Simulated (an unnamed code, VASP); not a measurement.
# Pt: VASP beside the unnamed code

```xyz
1
Lattice="0.0000 1.9474 1.9474 1.9474 0.0000 1.9474 1.9474 1.9474 0.0000" Properties=species:S:1:pos:R:3 pbc="T T T"
Pt    0.0000    0.0000    0.0000
```

Alike in both runs: task single point; functional LDA; k mesh 11 × 11 × 11; occupations fermi-dirac, width 0.1 eV; no spin polarisation.

|  | VASP | unnamed code |
| --- | --- | --- |
| version | VASP 6.6.1 | unnamed code |
| potentials or method | VASP PAW LDA potentials, release 64 (Pt), cutoff 520 eV | plane waves (420 eV) with PAW, scalar-relativistic |
| valence electrons in the cell | 10 | 18 |

The unnamed code gave:

* pressure (GPa): -0.2

Question: Estimate VASP's values.

Answer: Pressure (GPa): 0.6.

LDA's correlation is that of Perdew and Zunger in VASP and of Perdew and Wang (1992) in the unnamed code. VASP's potentials hold 10 valence electrons a cell and the unnamed code's 18, so a difference there can come from the potentials and not from the codes.

Neither program's run includes spin-orbit coupling.

How long it took:

- unnamed code: 0.57 s of wall time on 2 threads of an Arm Neoverse V2, started by `dft run input.yaml --threads 2 --pin off --max-ram 5120MiB --backend cpu --events-out ev --progress --plain --runs-dir out`.

Each time is that of a single run on a shared host, so it is rough. A time includes anything else that the run computed. The unnamed code was a development build. These times show the scale of the cost.
